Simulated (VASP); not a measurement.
# Zn (Im-3m) in VASP: a series of runs

The runs below take Zn through single point, with r2SCAN50, HF.

All numbers are computed with VASP 6.6.1; they aren't measurements. Logs are shortened: lines on timing, memory, paths and dates and some standing lists are left out, and cuts for length are marked.

### 1 The cell of the first run

The structure is cubic, space group Im-3m (No. 229). Conventional cell: a = 3.138 Å, b = 3.138 Å, c = 3.138 Å, α = 90.00°, β = 90.00°, γ = 90.00°. Zn (site symmetry m-3m) has 14 Zn at 2.72 to 3.14 Å within 3.6 Å.

This isn't the form of Zn at room conditions, which is hcp.

### 2 Single point, r2SCAN50

The input, POSCAR:

```
Zn
1.0
   -1.5690370000      1.5690370000      1.5690370000
    1.5690370000     -1.5690370000      1.5690370000
    1.5690370000      1.5690370000     -1.5690370000
Zn
1
Direct
    0.0000000000      0.0000000000      0.0000000000
```

The input, INCAR.step1:

```
SYSTEM = Zn
  PREC = Accurate
  ENCUT = 520
  EDIFF = 1E-5
  ISMEAR = -1
  SIGMA = 0.05
  LREAL = .False.
  LASPH = .True.
  NELM = 60
  ALGO = Normal
  ISIF = 2
  LWAVE = .True.
  GGA = PE
  NBANDS = 12
```

The input, INCAR.step2:

```
SYSTEM = Zn
  PREC = Accurate
  ENCUT = 520
  EDIFF = 1E-7
  ISMEAR = -1
  SIGMA = 0.05
  LREAL = .False.
  LASPH = .True.
  NELM = 60
  ALGO = Normal
  ISIF = 2
  LWAVE = .False.
  LCHARG = .True.
  METAGGA = R2SCAN
  LHFCALC = .True.
  AEXX = 0.5
  LMIXTAU = .True.
  PRECFOCK = Normal
  LELF = .True.
  LVHAR = .True.
  ISTART = 1
  NBANDS = 12
```

The input, KPOINTS:

```
regular mesh
0
Gamma
  6 6 6
  0 0 0
```

Potentials or basis: VASP PAW PBE potentials, release 64 (Zn).

The run is started by

```sh
$ cat potpaw_PBE.64/Zn/POTCAR > POTCAR
$ cp INCAR.step1 INCAR
$ mpirun -np 1 vasp_std > vasp.out
$ cp INCAR.step2 INCAR
$ mpirun -np 1 vasp_std > vasp.out
```

OUTCAR:

```text
SYSTEM = Zn
   PREC = Accurate
   ENCUT = 520
   EDIFF = 1E-7
   ISMEAR = -1
   LREAL = .False.
   LASPH = .True.
   NELM = 60
   ISIF = 2
   METAGGA = R2SCAN
   LHFCALC = .True.
   AEXX = 0.5
   PRECFOCK = Normal
   ISTART = 1

 ion  position               nearest neighbor table
   1  0.000  0.000  0.000-

  LATTYP: Found a body centered cubic cell.
 ALAT       =     3.1380740000

  Lattice vectors:

 A1 = (  -1.5690370000,   1.5690370000,   1.5690370000)
 A2 = (   1.5690370000,  -1.5690370000,   1.5690370000)
 A3 = (   1.5690370000,   1.5690370000,  -1.5690370000)

Analysis of symmetry for initial positions (statically):
=====================================================================
 Subroutine PRICEL returns:
 Original cell was already a primitive cell.

 Routine SETGRP: Setting up the symmetry group for a
 body centered cubic supercell.

 Subroutine GETGRP returns: Found 48 space group operations
 (whereof 48 operations were pure point group operations)
 out of a pool of 48 trial point group operations.

The static configuration has the point symmetry O_h .

Analysis of symmetry for dynamics (positions and initial velocities):
=====================================================================
 Subroutine PRICEL returns:
 Original cell was already a primitive cell.

 Routine SETGRP: Setting up the symmetry group for a
 body centered cubic supercell.

 Subroutine GETGRP returns: Found 48 space group operations
 (whereof 48 operations were pure point group operations)
 out of a pool of 48 trial point group operations.

The dynamic configuration has the point symmetry O_h .

 Subroutine INISYM returns: Found 48 space group operations
 (whereof 48 operations are pure point group operations),
 and found     1 'primitive' translations

----------------------------------------------------------------------------------------

                                     Primitive cell

  volume of cell :      15.4511

  direct lattice vectors                    reciprocal lattice vectors
    -1.569037000  1.569037000  1.569037000     0.000000000  0.318666800  0.318666800
     1.569037000 -1.569037000  1.569037000     0.318666800  0.000000000  0.318666800
     1.569037000  1.569037000 -1.569037000     0.318666800  0.318666800  0.000000000

  length of vectors
     2.717651803  2.717651803  2.717651803     0.450662911  0.450662911  0.450662911

  position of ions in fractional coordinates (direct lattice)
     0.000000000  0.000000000  0.000000000

  ion indices of the primitive-cell ions
   primitive index   ion index
                 1           1

----------------------------------------------------------------------------------------

 KPOINTS: regular mesh

Automatic generation of k-mesh.
 Grid dimensions read from file:
 generate k-points for:    6    6    6

 Generating k-lattice:

  Cartesian coordinates                     Fractional coordinates (reciprocal lattice)
     0.000000000  0.053111133  0.053111133     0.166666667  0.000000000  0.000000000
     0.053111133  0.000000000  0.053111133     0.000000000  0.166666667  0.000000000
     0.053111133  0.053111133  0.000000000     0.000000000  0.000000000  0.166666667

  Length of vectors
     0.075110485  0.075110485  0.075110485

  Shift w.r.t. Gamma in fractional coordinates (k-lattice)
     0.000000000  0.000000000  0.000000000

 Subroutine IBZKPT returns following result:
 ===========================================

 Found     16 irreducible k-points:

 Following reciprocal coordinates:
            Coordinates               Weight
  0.000000  0.000000  0.000000      1.000000
  0.166667  0.000000  0.000000     12.000000
  0.333333  0.000000  0.000000     12.000000
  0.500000  0.000000  0.000000      6.000000
  0.166667  0.166667  0.000000     24.000000
  0.333333  0.166667  0.000000     48.000000
[... 8 lines left out ...]
  0.500000  0.500000  0.333333     12.000000
  0.500000  0.500000  0.500000      1.000000
   k-points           NKPTS =     16   k-points in BZ     NKDIM =    216   number of bands    NBANDS=     12
   number of dos      NEDOS =    301   number of ions     NIONS =      1
   total plane-waves  NPLWV =   8000
   dimension x,y,z NGX =    20 NGY =   20 NGZ =   20
   dimension x,y,z NGXF=    40 NGYF=   40 NGZF=   40
   ions per type =               1
   NGX,Y,Z   is equivalent  to a cutoff of  12.23, 12.23, 12.23 a.u.
   NGXF,Y,Z  is equivalent  to a cutoff of  24.47, 24.47, 24.47 a.u.
 SYSTEM =  Zn
   PREC   = accura    normal or accurate (medium, high low for compatibility)
   ISTART =      1    job   : 0-new  1-cont  2-samecut
   ICHARG =      0    charge: 1-file 2-atom 10-const
   ISPIN  =      1    spin polarized calculation?
   LNONCOLLINEAR =      F non collinear calculations
   LSORBIT =      F    spin-orbit coupling
   LASPH  =      T    aspherical Exc in radial PAW
   ENCUT  =  520.0 eV  38.22 Ry    6.18 a.u.   5.05  5.05  5.05*2*pi/ulx,y,z
   NELM   =     60;   NELMIN=  2; NELMDL=  0     # of ELM steps
   EDIFF  = 0.1E-06   stopping-criterion for ELM
   LREAL  =      F    real-space projection
   EDIFFG = 0.1E-05   stopping-criterion for IOM
   NSW    =      0    number of steps for IOM
   IBRION =     -1    ionic relax: 0-MD 1-quasi-New 2-CG
   NFREE  =      0    steps in history (QN), initial steepest desc. (CG)
   ISIF   =      2    stress and relaxation
   ISYM   =      3    0-nonsym 1-usesym 2-fastsym
   POTIM  = 0.5000    time-step for ionic-motion
   TEBEG  =    0.0;   TEEND  =   0.0 temperature during run
   PSTRESS=    0.0 pullay stress
   NELECT =      12.0000    total number of electrons
   NUPDOWN=      -1.0000    fix difference up-down
   EMIN   =  10.00;   EMAX   =-10.00  energy-range for DOS
   EFERMI =   0.00;   METHOD = LEGACY
   ISMEAR =    -1;   SIGMA  =   0.05  broadening in eV -4-tet -1-fermi 0-gaus
   EFERMI_NEDOS =   21; number of points for ismear=-14 and -15
   IALGO  =     38    algorithm
   IMIX   =      1    mixing-type and parameters
     AMIX     =   0.40;   BMIX     =  1.00
     AMIX_MAG =   1.60;   BMIX_MAG =  1.00
  volume/ion in A,a.u.               =      15.45       104.27
  Fermi-wavevector in a.u.,A,eV,Ry     =   1.504811  2.843681 30.809811  2.264457
  Thomas-Fermi vector in A             =   2.615742
   LORBIT       =      0    0 simple, 1 ext, 2 COOP (PROOUT), +10 PAW based schemes
   METAGGA = R2SCAN    functional components
   LHFCALC =     T    Hartree Fock is set to
   PRECFOCK=normal    Normal, Fast or Accurate (Low or Medium for compatibility)
   ENCUT4O =  -1.0   cutoff for four orbital integrals eV
   NKREDX  =     1    reduce k-point grid by
   NKREDY  =     1    reduce k-point grid by
   NKREDZ  =     1    reduce k-point grid by
   AEXX    =    0.5000 exact exchange contribution
   HFSCREEN=    0.0000 screening length (either q_TF or 0.3 A-1)
   HFSCREENC=   0.0000 screening length for correlation (either q_TF or 0.3 A-1)
   ENCUTFOCK=  -1.0 apply spherical cutoff to Coloumb kernel
   IVDW    =     0    specifies the selected vdW correction
   LEPSILON=     F    determine dielectric tensor
   LRPA    =     F    only Hartree local field effects (RPA)
 non-spin polarized calculation
  energy-cutoff  :      520.00
  volume of cell :       15.45
 maximum number of plane-waves:       430
  NGX = 16; NGY = 16; NGZ = 16

 number of electron      12.0000023 magnetization

 Free energy of the ion-electron system (eV)
  ---------------------------------------------------
  ext. energy  EPLUGINS =         0.00000000
  ---------------------------------------------------
  free energy    TOTEN  =        -5.71583194 eV

  energy without entropy =       -5.71264986  energy(sigma->0) =       -5.71424090

 E-fermi :   3.9600     XC(G=0):  -6.9454

 val. band max:        2.0810725626   @ k =   0.5000   0.5000   0.1667
 cond. band min:       4.0153563651   @ k =   0.3333   0.1667   0.1667
 fundamental gap:      1.9342838025
 Fermi energy:         3.9600056545

 k-point     1 :       0.0000    0.0000    0.0000
  band No.  band energies     occupation
      1     -11.1118      2.00000
      2     -10.3396      2.00000
      3     -10.3396      2.00000
      4     -10.3396      2.00000
      5      -9.8538      2.00000
      6      -9.8538      2.00000
      7      26.2493      0.00000
      8      26.2493      0.00000
      9      26.2495      0.00000
     10      26.7378      0.00000
     11      26.7378      0.00000
     12      26.7379      0.00000

 k-point     2 :       0.1667    0.0000    0.0000
  band No.  band energies     occupation
      1     -10.4962      2.00000
      2     -10.4150      2.00000
      3     -10.1290      2.00000
      4      -9.9547      2.00000
      5      -9.8471      2.00000
      6      -9.7794      2.00000
      7      17.9831      0.00000
      8      22.1999      0.00000
      9      22.6622      0.00000
     10      23.8199      0.00000
     11      24.8549      0.00000
     12      27.6174      0.00000

 k-point     3 :       0.3333    0.0000    0.0000
  band No.  band energies     occupation
      1     -10.6936      2.00000
      2     -10.5649      2.00000
      3      -9.8947      2.00000
      4      -9.8284      2.00000
      5      -9.6826      2.00000
      6      -6.2989      2.00000
      7       9.2773      0.00000
      8      18.7925      0.00000
      9      19.6488      0.00000
     10      21.6947      0.00000
     11      23.4396      0.00000
     12      30.7099      0.00000

 k-point     4 :       0.5000    0.0000    0.0000
  band No.  band energies     occupation
      1     -10.8383      2.00000
      2     -10.6393      2.00000
      3      -9.8544      2.00000
      4      -9.8168      2.00000
      5      -9.4452      2.00000
      6      -1.3082      2.00000
      7       1.2646      2.00000
      8      17.5498      0.00000
      9      18.5976      0.00000
     10      21.0017      0.00000
     11      23.0001      0.00000
     12      34.3320      0.00000

 k-point     5 :       0.1667    0.1667    0.0000
  band No.  band energies     occupation
      1     -10.5387      2.00000
      2     -10.4051      2.00000
      3     -10.0545      2.00000
      4      -9.9464      2.00000
      5      -9.8117      2.00000
      6      -7.4145      2.00000
      7      14.1610      0.00000
      8      14.2402      0.00000
      9      19.4748      0.00000
     10      25.0472      0.00000
     11      26.1071      0.00000
     12      29.7542      0.00000
[... 108 lines left out ...]
      1     -10.5172      2.00000
      2     -10.4314      2.00000
      3     -10.2551      2.00000
      4      -9.8185      2.00000
      5      -9.5863      2.00000
      6      -0.1327      2.00000
      7       7.8325      0.00000
      8       8.2162      0.00000
      9      19.8837      0.00000
     10      19.9191      0.00000
     11      24.7884      0.00000
     12      26.9521      0.00000

 k-point    14 :      -0.3333    0.3333    0.3333
  band No.  band energies     occupation
      1     -10.6118      2.00000
      2     -10.5141      2.00000
      3      -9.8621      2.00000
      4      -9.8621      2.00000
      5      -9.7192      2.00000
      6      -1.3578      2.00000
      7      11.7301      0.00000
      8      11.7302      0.00000
      9      14.7674      0.00000
     10      15.0622      0.00000
     11      24.6955      0.00000
     12      34.1817      0.00000

 k-point    15 :       0.5000    0.5000    0.3333
  band No.  band energies     occupation
      1     -10.7462      2.00000
      2     -10.6849      2.00000
      3      -9.8273      2.00000
      4      -9.7154      2.00000
      5      -9.4992      2.00000
      6       5.3174      0.00000
      7       5.9838      0.00000
      8      10.5021      0.00000
      9      14.1765      0.00000
     10      18.2092      0.00000
     11      18.6542      0.00000
     12      33.5654      0.00000

 k-point    16 :       0.5000    0.5000    0.5000
  band No.  band energies     occupation
      1     -10.8956      2.00000
      2     -10.8956      2.00000
      3      -9.5171      2.00000
      4      -9.5171      2.00000
      5      -9.5171      2.00000
      6       9.2252      0.00000
      7       9.2252      0.00000
      8       9.2255      0.00000
      9      13.2701      0.00000
     10      13.2701      0.00000
     11      13.9598      0.00000
     12      39.8956      0.00000

------------------------ aborting loop because EDIFF is reached ----------------------------------------

  FORCE on cell =-STRESS in cart. coord.  units (eV):
  Direction    XX          YY          ZZ          XY          YZ          ZX
  --------------------------------------------------------------------------------------
  -------------------------------------------------------------------------------------
  Total       -0.0965049     -0.0965049     -0.0965049      0.0000000      0.0000000     -0.0000000
  in kB      -10.0069221    -10.0069221    -10.0069221      0.0000000      0.0000000     -0.0000000
  external PRESSURE =     -10.0069221 kB  Pullay stress =       0.0000000 kB

 VOLUME and BASIS-vectors are now :
 -----------------------------------------------------------------------------
  energy-cutoff  :      520.00
  volume of cell :       15.45
      direct lattice vectors                 reciprocal lattice vectors
    -1.569037000  1.569037000  1.569037000     0.000000000  0.318666800  0.318666800
     1.569037000 -1.569037000  1.569037000     0.318666800  0.000000000  0.318666800
     1.569037000  1.569037000 -1.569037000     0.318666800  0.318666800  0.000000000

 POSITION                                       TOTAL-FORCE (eV/Angst)
 -----------------------------------------------------------------------------------
      0.00000      0.00000      0.00000         0.000000     -0.000000     -0.000000
 -----------------------------------------------------------------------------------
    total drift:                                0.000000      0.000000     -0.000000

  FREE ENERGIE OF THE ION-ELECTRON SYSTEM (eV)
  ---------------------------------------------------
  free  energy   TOTEN  =        -5.7158319356 eV

  energy  without entropy=       -5.7126498633  energy(sigma->0) =       -5.71424090
```

Wall time 6.4 min (1 thread of Intel Xeon Platinum 8488C (Sapphire Rapids), shared host); peak memory 0.13 GiB.

Results:

* Free energy: -5.7158 eV
* Pressure: -1.0 GPa
* Band gap on the k mesh: zero (bands 6 and 7 overlap by 7.96 eV)

Caveat: the k points lie up to 0.47 Å⁻¹ apart, too coarse for converged energies and pressures of a metal; the PAW data sets were made with another functional, which shifts forces and pressure a little.

### 3 Single point, HF

POSCAR is that of step 2.

The input, INCAR.step1:

```
PREC = Accurate
ENCUT = 520
EDIFF = 1E-5
ISMEAR = -1
SIGMA = 0.05
LREAL = F
LASPH = T
NELM = 60
ALGO = Normal
ISIF = 2
LWAVE = T
LCHARG = F
NBANDS = 12
GGA = PE
```

The input, INCAR.step2:

```
PREC = Accurate
ENCUT = 520
EDIFF = 1E-6
ISMEAR = -1
SIGMA = 0.05
LREAL = F
LASPH = T
NELM = 60
ALGO = Normal
ISIF = 2
LWAVE = F
LCHARG = F
GGA = PE
LHFCALC = T
AEXX = 1.0
ALDAC = 0.0
AGGAC = 0.0
PRECFOCK = Normal
NBANDS = 12
ISTART = 1
```

The input, KPOINTS:

```
Automatic mesh
0
Gamma
  6 6 6
```

Potentials or basis: VASP PAW PBE potentials, release 64 (Zn).

The run is started by

```sh
$ cat potpaw_PBE.64/Zn/POTCAR > POTCAR
$ cp INCAR.step1 INCAR
$ mpirun -np 1 vasp_std > vasp.out
$ cp INCAR.step2 INCAR
$ mpirun -np 1 vasp_std > vasp.out
```

Wall time 4.9 min (1 thread of Intel Xeon Platinum 8488C (Sapphire Rapids), shared host); peak memory 0.13 GiB.

It converged, with:

| Property | Result |
| --- | --- |
| Free energy | -0.7777 eV |
| Pressure | 12.3 GPa |
| Band gap on the k mesh | zero (bands 6 and 7 overlap by 10.56 eV) |

Levels at points of the mesh, in eV from the Fermi level:
```tsv
k point	band 2	band 3	band 4	band 5	band 6	band 7	band 8	band 9	band 10	band 11
(0.00, 0.00, 0.00)	-20.50	-20.50	-20.03	-20.03	-18.96	24.51	24.51	24.51	24.57	24.57
(0.50, 0.00, 0.00)	-20.78	-20.02	-19.99	-19.59	-7.24	-4.09	15.44	16.37	18.85	21.05
(0.50, 0.50, 0.50)	-21.01	-19.66	-19.66	-19.66	6.47	6.47	6.47	10.52	10.52	11.87
```

Caveat: the k points lie up to 0.47 Å⁻¹ apart, too coarse for converged energies and pressures of a metal; the PAW data sets were made with another functional, which shifts forces and pressure a little.

### 4 Single point, HF

This run uses another cell than the first one, of 18.35 Å³/atom.

The input, POSCAR:

```
Zn
1.0
   -1.6614964533      1.6614964533      1.6614964533
    1.6614964533     -1.6614964533      1.6614964533
    1.6614964533      1.6614964533     -1.6614964533
Zn
1
Direct
    0.0000000000      0.0000000000      0.0000000000
```

The input, INCAR.step1:

```
PREC = Accurate
ENCUT = 520
EDIFF = 1E-5
ISMEAR = -1
SIGMA = 0.05
LREAL = False
LASPH = True
NELM = 100
ALGO = Normal
ISIF = 2
LWAVE = True
LCHARG = False
GGA = PE
NBANDS = 12
```

The input, INCAR.step2:

```
PREC = Accurate
ENCUT = 520
EDIFF = 1E-6
ISMEAR = -1
SIGMA = 0.05
LREAL = False
LASPH = True
NELM = 100
ALGO = Normal
ISIF = 2
LWAVE = False
LCHARG = False
GGA = PE
LHFCALC = True
AEXX = 1.0
ALDAC = 0.0
AGGAC = 0.0
PRECFOCK = Normal
ISTART = 1
NBANDS = 12
```

The input, KPOINTS:

```
regular mesh
0
Gamma
  6 6 6
```

The run is started by

```sh
$ cat potpaw_PBE.64/Zn/POTCAR > POTCAR
$ cp INCAR.step1 INCAR
$ mpirun -np 1 vasp_std > vasp.out
$ cp INCAR.step2 INCAR
$ mpirun -np 1 vasp_std > vasp.out
```

It took 44 min on 1 thread of Intel Xeon Platinum 8488C (Sapphire Rapids), shared host; peak memory 0.14 GiB.

The run converged. Its results:

| Item | Value |
| --- | --- |
| Free energy | -0.8763 eV |
| Pressure | 0.2 GPa |
| Band gap on the k mesh | zero (bands 6 and 7 overlap by 10.32 eV) |

Levels at points of the mesh, in eV from the Fermi level:
```
           k point  band 3  band 4  band 5  band 6  band 7  band 8  band 9  band 10
(0.00, 0.00, 0.00)  -19.77  -19.44  -19.44  -16.88   21.77   21.77   21.77    23.10
(0.50, 0.00, 0.00)  -19.43  -19.42  -19.14   -5.88   -3.98   14.11   15.32    17.47
(0.50, 0.50, 0.50)  -19.19  -19.19  -19.19    6.33    6.33    6.33    9.90    10.06
```

Caveat: the k points lie up to 0.45 Å⁻¹ apart, too coarse for converged energies and pressures of a metal; the PAW data sets were made with another functional, which shifts forces and pressure a little.

### 5 The runs side by side

```tsv
level	cell	share of exact exchange	gap on the mesh (eV)	pressure (GPa)
r2SCAN50	a = 2.718 Å, angles 109.5°, 1 atom	0.5	none	-1.0
HF	a = 2.718 Å, angles 109.5°, 1 atom	1	none	12.3
HF	a = 2.878 Å, angles 109.5°, 1 atom	1	none	0.2
```

Alike in all rows: task single point; potentials or basis VASP PAW PBE potentials, release 64 (Zn); no spin polarisation; k mesh 6 × 6 × 6; cutoff (eV) 520; smearing fermi-dirac 0.05 eV.

Caveats: all runs use coarse meshes; the PAW data sets were made with another functional, which shifts forces and pressure a little.

Total energies depend on the potentials used, so only differences within one code and one set of settings carry meaning.

The gap in the log of VASP goes by the Fermi energy; the results here count the filled bands.